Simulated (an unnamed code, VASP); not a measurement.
# LaP in VASP and in the unnamed code

```
La P
1.0
     0.00000    3.31641    3.31641
     3.31641    0.00000    3.31641
     3.31641    3.31641    0.00000
La P
1 1
Direct
  0.00000 0.00000 0.00000
  0.25000 0.25000 0.25000
```

Alike in both runs: task single point; functional HSE06; k mesh 4 × 4 × 4; no spin polarisation.

|  | VASP | unnamed code |
| --- | --- | --- |
| version | VASP 6.6.1 | unnamed code |
| potentials or method | VASP PAW PBE potentials, release 64 (La, P) | plane waves, PAW |
| plane-wave cutoff (eV) | 400 | 420 |
| occupations | gaussian, width 0.01 eV | fixed |
| valence electrons in the cell | 16 | 16 |

```tsv
	VASP	unnamed code	unnamed code less VASP
gap on the k mesh at the Fermi level (eV)	2.11	2.11	0.000
pressure (GPa)	-0.4	-0.3	+0.10
```

The unnamed code's warnings: stress exchange threshold loose, stress scf threshold loose.

Spin-orbit coupling is off throughout.

Cost of the runs:

- unnamed code: 17 s of wall time on 4 threads of an Arm Neoverse V2, started by `dft run input.yaml --threads 4 --pin off --max-ram 5529MiB --backend cpu --events-out ev --progress --plain --runs-dir out`.

Each time is that of a single run on a host shared with other jobs, which can slow it. A run may also have computed things that aren't shown. The unnamed code was a development build. These times show the scale of the cost.
